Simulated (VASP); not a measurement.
# TaN in VASP: single point with r2SCAN

Aim: the single point of TaN with r2SCAN.

Everything below comes from runs of VASP 6.6.1. Logs are shortened: lines on timing, memory, paths and dates and some standing lists are left out, and cuts for length are marked.

## 1. The cell of the first run

The cell holds a slab with vacuum, 8 atoms: a = 2.936 Å, b = 4.116 Å, c = 23.040 Å, α = 90.00°, β = 90.00°, γ = 110.90°.

## 2. Single point, r2SCAN

POSCAR

```
TaN
1.0
    2.9361543272      0.0000000000      0.0000000000
   -1.4680771636      3.8453577038      0.0000000000
    0.0000000000      0.0000000000     23.0403695336
Ta N
4 4
Direct
    0.4321940917      0.8643881833      0.3689176941
    0.1508270016      0.3016540032      0.4517065189
    0.8708234577      0.7419571580      0.5351880233
    0.5805956469      0.1605545976      0.6163980174
    0.7186329100      0.4372658199      0.3827158316
    0.4372658200      0.8745316399      0.4655046563
    0.1562983920      0.3132134758      0.5485794384
    0.8929302333      0.7857084707      0.6277981452
```

INCAR.step1

```
PREC = Accurate
ENCUT = 520
ISMEAR = 0
SIGMA = 0.1
LREAL = False
LASPH = True
NELM = 60
LDIPOL = True
IDIPOL = 3
DIPOL = 0.5 0.5 0.500
ISYM = 0
NBANDS = 42
GGA = PE
ALGO = Normal
EDIFF = 1E-4
LWAVE = True
LCHARG = False
```

INCAR.step2

```
PREC = Accurate
ENCUT = 520
EDIFF = 1E-6
ISMEAR = 0
SIGMA = 0.1
LREAL = False
LASPH = True
NELM = 60
ALGO = Normal
ISIF = 2
LWAVE = False
LCHARG = True
LDIPOL = True
IDIPOL = 3
DIPOL = 0.5 0.5 0.500
METAGGA = R2SCAN
LMIXTAU = True
LELF = True
LVHAR = True
LVACPOTAV = True
ISYM = 0
NBANDS = 42
ISTART = 1
```

KPOINTS

```
regular mesh
0
Gamma
  10 8 1
```

Potentials or basis: VASP PAW PBE potentials, release 64 (Ta_pv, N).

Command:

```
$ cat potpaw_PBE.64/Ta_pv/POTCAR potpaw_PBE.64/N/POTCAR > POTCAR
$ cp INCAR.step1 INCAR
$ mpirun -np 1 vasp_std > vasp.out
$ cp INCAR.step2 INCAR
$ mpirun -np 1 vasp_std > vasp.out
```

OUTCAR:

```text
PREC = Accurate
   ENCUT = 520
   EDIFF = 1E-6
   ISMEAR = 0
   LREAL = False
   LASPH = True
   NELM = 60
   ISIF = 2
   METAGGA = R2SCAN
   ISYM = 0
   ISTART = 1

 ion  position               nearest neighbor table
   1  0.432  0.864  0.369-   6 2.23   5 2.23   5 2.23   5 2.23   2 2.88   2 2.94   2 2.94
   2  0.151  0.302  0.452-   6 2.23   6 2.23   5 2.23   5 2.23   6 2.23   7 2.23   1 2.88   3 2.89
                             1 2.94   1 2.94   3 2.95   3 2.95
   3  0.871  0.742  0.535-   8 2.14   7 2.22   7 2.23   7 2.23   6 2.23   6 2.23   4 2.87   4 2.87
                             2 2.89   4 2.92   2 2.95   2 2.95
   4  0.581  0.161  0.616-   8 2.07   8 2.07   7 2.22   7 2.22   8 2.42   3 2.87   3 2.87   3 2.92

   5  0.719  0.437  0.383-   2 2.23   1 2.23   2 2.23   1 2.23   1 2.23
   6  0.437  0.875  0.466-   1 2.23   2 2.23   2 2.23   2 2.23   3 2.23   3 2.23
   7  0.156  0.313  0.549-   3 2.22   4 2.22   4 2.22   3 2.23   3 2.23   2 2.23
   8  0.893  0.786  0.628-   4 2.07   4 2.07   3 2.14   4 2.42

IMPORTANT INFORMATION: All symmetrisations will be switched off!
NOSYMM: (Re-)initialisation of all symmetry stuff for point group C_1.

----------------------------------------------------------------------------------------

                                     Primitive cell

  volume of cell :     260.1388

  direct lattice vectors                    reciprocal lattice vectors
     2.936154327  0.000000000  0.000000000     0.340581553  0.130026915  0.000000000
    -1.468077164  3.845357704  0.000000000     0.000000000  0.260053830  0.000000000
     0.000000000  0.000000000 23.040369534     0.000000000  0.000000000  0.043402082

  length of vectors
     2.936154327  4.116069293 23.040369534     0.364558353  0.260053830  0.043402082

  position of ions in fractional coordinates (direct lattice)
     0.432194092  0.864388183  0.368917694
     0.150827002  0.301654003  0.451706519
     0.870823458  0.741957158  0.535188023
     0.580595647  0.160554598  0.616398017
     0.718632910  0.437265820  0.382715832
     0.437265820  0.874531640  0.465504656
     0.156298392  0.313213476  0.548579438
     0.892930233  0.785708471  0.627798145

  ion indices of the primitive-cell ions
   primitive index   ion index
                 1           1
                 2           2
                 3           3
                 4           4
                 5           5
                 6           6
                 7           7
                 8           8

----------------------------------------------------------------------------------------

 KPOINTS: regular mesh

Automatic generation of k-mesh.
 Grid dimensions read from file:
 generate k-points for:   10    8    1

 Generating k-lattice:

  Cartesian coordinates                     Fractional coordinates (reciprocal lattice)
     0.034058155  0.013002692  0.000000000     0.100000000  0.000000000  0.000000000
     0.000000000  0.032506729  0.000000000     0.000000000  0.125000000  0.000000000
     0.000000000  0.000000000  0.043402082     0.000000000  0.000000000  1.000000000

  Length of vectors
     0.036455835  0.032506729  0.043402082

  Shift w.r.t. Gamma in fractional coordinates (k-lattice)
     0.000000000  0.000000000  0.000000000

 -----------------------------------------------------------------------------
|                                                                             |
|           W    W    AA    RRRRR   N    N  II  N    N   GGGG   !!!           |
|           W    W   A  A   R    R  NN   N  II  NN   N  G    G  !!!           |
|           W    W  A    A  R    R  N N  N  II  N N  N  G       !!!           |
|           W WW W  AAAAAA  RRRRR   N  N N  II  N  N N  G  GGG   !            |
|           WW  WW  A    A  R   R   N   NN  II  N   NN  G    G                |
|           W    W  A    A  R    R  N    N  II  N    N   GGGG   !!!           |
|                                                                             |
|     Your reciprocal lattice and k-lattice belong to different lattice       |
|     classes:                                                                |
|                                                                             |
|        The reciprocal lattice is base centered orthorhombic,                |
|        whereas your k-lattice is simple monoclinic.                         |
|                                                                             |
|     Results are often still useful ...                                      |
|                                                                             |
 -----------------------------------------------------------------------------

 WARNING: IBZKPT: internal override: KBLOWUP is changed to .FALSE.
      ... skipping the blow-up phase ...

 Subroutine IBZKPT returns following result:
 ===========================================

 Found     42 irreducible k-points:

 Following reciprocal coordinates:
            Coordinates               Weight
  0.000000  0.000000  0.000000      1.000000
  0.100000  0.000000  0.000000      2.000000
  0.200000  0.000000  0.000000      2.000000
  0.300000  0.000000  0.000000      2.000000
  0.400000  0.000000  0.000000      2.000000
  0.500000  0.000000  0.000000      1.000000
[... 16 lines left out ...]
 -0.400000  0.250000  0.000000      2.000000
 -0.300000  0.250000  0.000000      2.000000
 [... further k-points ...]
   k-points           NKPTS =     42   k-points in BZ     NKDIM =     42   number of bands    NBANDS=     42
   number of dos      NEDOS =    301   number of ions     NIONS =      8
   total plane-waves  NPLWV = 138240
   dimension x,y,z NGX =    24 NGY =   32 NGZ =  180
   dimension x,y,z NGXF=    48 NGYF=   64 NGZF=  360
   ions per type =               4   4
   NGX,Y,Z   is equivalent  to a cutoff of  13.59, 12.92, 12.99 a.u.
   NGXF,Y,Z  is equivalent  to a cutoff of  27.18, 25.85, 25.98 a.u.
 SYSTEM =  unknown system
   PREC   = accura    normal or accurate (medium, high low for compatibility)
   ISTART =      1    job   : 0-new  1-cont  2-samecut
   ICHARG =      0    charge: 1-file 2-atom 10-const
   ISPIN  =      1    spin polarized calculation?
   LNONCOLLINEAR =      F non collinear calculations
   LSORBIT =      F    spin-orbit coupling
   LASPH  =      T    aspherical Exc in radial PAW
   ENCUT  =  520.0 eV  38.22 Ry    6.18 a.u.   5.46  7.65 42.84*2*pi/ulx,y,z
   NELM   =     60;   NELMIN=  2; NELMDL=  0     # of ELM steps
   EDIFF  = 0.1E-05   stopping-criterion for ELM
   LREAL  =      F    real-space projection
   EDIFFG = 0.1E-04   stopping-criterion for IOM
   NSW    =      0    number of steps for IOM
   IBRION =     -1    ionic relax: 0-MD 1-quasi-New 2-CG
   NFREE  =      0    steps in history (QN), initial steepest desc. (CG)
   ISIF   =      2    stress and relaxation
   ISYM   =      0    0-nonsym 1-usesym 2-fastsym
   POTIM  = 0.5000    time-step for ionic-motion
   TEBEG  =    0.0;   TEEND  =   0.0 temperature during run
   PSTRESS=    0.0 pullay stress
   NELECT =      64.0000    total number of electrons
   NUPDOWN=      -1.0000    fix difference up-down
   EMIN   =  10.00;   EMAX   =-10.00  energy-range for DOS
   EFERMI =   0.00;   METHOD = LEGACY
   ISMEAR =     0;   SIGMA  =   0.10  broadening in eV -4-tet -1-fermi 0-gaus
   EFERMI_NEDOS =   21; number of points for ismear=-14 and -15
   IALGO  =     38    algorithm
   IMIX   =      4    mixing-type and parameters
     AMIX     =   0.40;   BMIX     =  1.00
     AMIX_MAG =   1.60;   BMIX_MAG =  1.00
  volume/ion in A,a.u.               =      32.52       219.44
  Fermi-wavevector in a.u.,A,eV,Ry     =   1.025809  1.938498 14.317192  1.052284
  Thomas-Fermi vector in A             =   2.159669
   LORBIT       =      0    0 simple, 1 ext, 2 COOP (PROOUT), +10 PAW based schemes
   METAGGA = R2SCAN    functional components
   LHFCALC =     F    Hartree Fock is set to
   AEXX    =    0.0000 exact exchange contribution
   IVDW    =     0    specifies the selected vdW correction
   LEPSILON=     F    determine dielectric tensor
   LRPA    =     F    only Hartree local field effects (RPA)
 non-spin polarized calculation
 Gauss-broadening in eV      SIGMA  =   0.10
  energy-cutoff  :      520.00
  volume of cell :      260.14
 maximum number of plane-waves:      7059
 NGX is ok and might be reduce to    24

 number of electron      63.9999999 magnetization

 dipolmoment           0.000000      0.000000     -0.042334 electrons x Angstroem

 Free energy of the ion-electron system (eV)
  ---------------------------------------------------
  ext. energy  EPLUGINS =         0.00000000
  ---------------------------------------------------
  free energy    TOTEN  =      -236.87665634 eV

  energy without entropy =     -236.85110802  energy(sigma->0) =     -236.86388218

 E-fermi :   0.1477     XC(G=0):  -5.6543

 val. band max:        0.1384447890   @ k =   0.5000   0.2500   0.0000
 cond. band min:       0.1802842902   @ k =  -0.1000   0.2500   0.0000
 fundamental gap:      0.0418395012
 Fermi energy:         0.1477270824

 k-point     1 :       0.0000    0.0000    0.0000
  band No.  band energies     occupation
      1     -36.6496      2.00000
      2     -36.6096      2.00000
      3     -36.4765      2.00000
      4     -36.3779      2.00000
      5     -36.2580      2.00000
      6     -36.0910      2.00000
[... 34 lines left out ...]
     41       3.7688      0.00000
     42       4.0056      0.00000

 k-point     2 :       0.1000    0.0000    0.0000
  band No.  band energies     occupation
      1     -36.6357      2.00000
      2     -36.6066      2.00000
      3     -36.4655      2.00000
      4     -36.3888      2.00000
      5     -36.2483      2.00000
      6     -36.1580      2.00000
[... 34 lines left out ...]
     41       3.9503      0.00000
     42       4.2658      0.00000

 k-point     3 :       0.2000    0.0000    0.0000
  band No.  band energies     occupation
      1     -36.6095      2.00000
      2     -36.5956      2.00000
      3     -36.4672      2.00000
      4     -36.4199      2.00000
      5     -36.3233      2.00000
      6     -36.1837      2.00000
[... 34 lines left out ...]
     41       4.3448      0.00000
     42       4.6437      0.00000

 k-point     4 :       0.3000    0.0000    0.0000
  band No.  band energies     occupation
      1     -36.6853      2.00000
      2     -36.5874      2.00000
      3     -36.5483      2.00000
      4     -36.4471      2.00000
      5     -36.3439      2.00000
      6     -36.2860      2.00000
[... 844 lines left out ...]
     41       4.9563      0.00000
     42       5.2095      0.00000

 k-point    23 :      -0.4000    0.2500    0.0000
  band No.  band energies     occupation
      1     -36.8424      2.00000
      2     -36.6226      2.00000
      3     -36.5759      2.00000
      4     -36.4603      2.00000
      5     -36.3729      2.00000
      6     -36.3501      2.00000
[... 34 lines left out ...]
     41       5.0658      0.00000
     42       5.3043      0.00000

 k-point    24 :      -0.3000    0.2500    0.0000
  band No.  band energies     occupation
      1     -36.6807      2.00000
      2     -36.5825      2.00000
      3     -36.5425      2.00000
      4     -36.4375      2.00000
      5     -36.3393      2.00000
      6     -36.2832      2.00000
[... 34 lines left out ...]
     41       4.8002      0.00000
     42       4.9326      0.00000

 [... further k-points ...]
[... 5 lines left out ...]
  --------------------------------------------------------------------------------------
  -------------------------------------------------------------------------------------
  Total       -2.3815463    -11.2727578     -1.3558406      0.0146523      0.1667726      0.0073273
  in kB      -14.6677854    -69.4281664     -8.3505319      0.0902426      1.0271413      0.0451281
  external PRESSURE =     -30.8154946 kB  Pullay stress =       0.0000000 kB

 VOLUME and BASIS-vectors are now :
 -----------------------------------------------------------------------------
  energy-cutoff  :      520.00
  volume of cell :      260.14
      direct lattice vectors                 reciprocal lattice vectors
     2.936154327  0.000000000  0.000000000     0.340581553  0.130026915  0.000000000
    -1.468077164  3.845357704  0.000000000     0.000000000  0.260053830  0.000000000
     0.000000000  0.000000000 23.040369534     0.000000000  0.000000000  0.043402082

 POSITION                                       TOTAL-FORCE (eV/Angst)
 -----------------------------------------------------------------------------------
      0.00000      3.32388      8.50000        -0.006082      0.404636      0.428951
      0.00000      1.15997     10.40749         0.000800      0.191599     -0.584273
      1.46762      2.85309     12.33093        -0.000004      0.023899     -0.033949
      1.46901      0.61739     14.20204        -0.000854      0.046816      0.081762
      1.46808      1.68144      8.81791         0.002989     -0.607101      0.537808
      0.00000      3.36289     10.72540         0.002150      0.016334     -0.520032
     -0.00091      1.20442     12.63947         0.000470     -0.031038      0.020010
      1.46830      3.02133     14.46470         0.000532     -0.045145      0.069723
 -----------------------------------------------------------------------------------
    total drift:                               -0.000021      0.000582      0.007981

  FREE ENERGIE OF THE ION-ELECTRON SYSTEM (eV)
  ---------------------------------------------------
  free  energy   TOTEN  =      -236.8766563413 eV

  energy  without entropy=     -236.8511080227  energy(sigma->0) =     -236.86388218

 vacuum level on the upper side and lower side of the slab         3.694         4.372
```

Wall time 37 min (1 thread of AMD EPYC 9R45 (Zen 5), shared host); peak memory 0.57 GiB.

Results:

```
Free energy            : -236.8767 eV
Largest force          : 0.811 eV/Å
Band gap on the k mesh : zero (bands 32 and 33 overlap by 0.52 eV)
```

Forces on the atoms (eV/Å):
```
Ta  -0.006  0.405  0.429
Ta   0.001  0.192 -0.584
Ta   0.000  0.024 -0.034
Ta  -0.001  0.047  0.082
N    0.003 -0.607  0.538
N    0.002  0.016 -0.520
N    0.000 -0.031  0.020
N    0.001 -0.045  0.070
```

Caveat: the PAW data sets were made with another functional, which shifts forces and pressure a little; spin-orbit coupling is left out, which moves the levels of the heavy elements.

The gap in the log of VASP goes by the Fermi energy; the results here count the filled bands.